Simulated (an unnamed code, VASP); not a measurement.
**One calculation of Hf, two programs**

File INCAR:

```
  PREC = Accurate
  ENCUT = 600
  EDIFF = 1E-7
  ISMEAR = -1
  SIGMA = 0.1
  LREAL = False
  LASPH = True
  NELM = 100
  ALGO = Normal
  ISIF = 3
  LWAVE = False
  LCHARG = False
  GGA = PE
  IBRION = 2
  NSW = 60
  EDIFFG = -0.005
```

The input KPOINTS:

```
regular mesh
0
Gamma
  12 12 12
```

POSCAR

```
Hf
1.0
    0.0000000000      3.0438467722      3.0438467722
    3.0438467722      0.0000000000      3.0438467722
    3.0438467722      3.0438467722      0.0000000000
Hf
2
Direct
   -0.1250000000     -0.1250000000     -0.1250000000
    0.1250000000      0.1250000000      0.1250000000
```

Input for the unnamed code:

```yaml
crystal:
  lattice:
    - [0.0, 3.0438467722, 3.0438467722]
    - [3.0438467722, 0.0, 3.0438467722]
    - [3.0438467722, 3.0438467722, 0.0]
  atoms:
    - { symbol: Hf, position: [-0.125, -0.125, -0.125] }
    - { symbol: Hf, position: [0.125, 0.125, 0.125] }
kpoints:
  mp_grid: { grid: [12, 12, 12] }
scf:
  occupations: { method: fermi_dirac, width: 0.1 }
hamiltonian:
  xc: pbe
  pseudopotentials: { kind: paw }
output:
  forces: true
  stress: true
  write_density: true
  write_potential: true
  elf: true
  volumetric_format: npy
relax:
  f_tol: 0.005
  max_steps: 40
  cell: {}
```

Alike in both runs: task relaxation of cell and atoms; functional PBE; k mesh 12 × 12 × 12; occupations fermi-dirac, width 0.1 eV; no spin polarisation.

|  | VASP | unnamed code |
| --- | --- | --- |
| version | VASP 6.6.1 | unnamed code |
| potentials or method | VASP PAW PBE potentials, release 64 (Hf_pv) | PAW with the unnamed code's default frozen-core files, scalar-relativistic |
| plane-wave cutoff (eV) | 600 | 420 |
| valence electrons in the cell | 20 | 52 |

|  | VASP | unnamed code | unnamed code less VASP |
| --- | --- | --- | --- |
| relaxed volume (Å³/atom) | 34.84 | 35.06 | +0.221 |
| relaxed cell length with the largest relative difference (Å) | 4.619 | 4.629 | +0.0097 |

VASP's potentials hold 20 valence electrons a cell and the unnamed code's 52, so a difference there can come from the potentials and not from the codes.

Spin-orbit coupling is off throughout. Noted on VASP's run: the volume moved by over 15 %.

Run times:

- unnamed code: 43 s of wall time on 1 thread of an Arm Neoverse V1, started by `dft run input.yaml --threads 1 --pin off --max-ram 2048MiB --backend cpu --events-out ev --progress --plain --runs-dir out`.

Each run was timed once on a host shared with other jobs, which can slow it. The unnamed code's time covers its whole relaxation, of 5 steps. The unnamed code was a development build. These times show the scale of the cost.
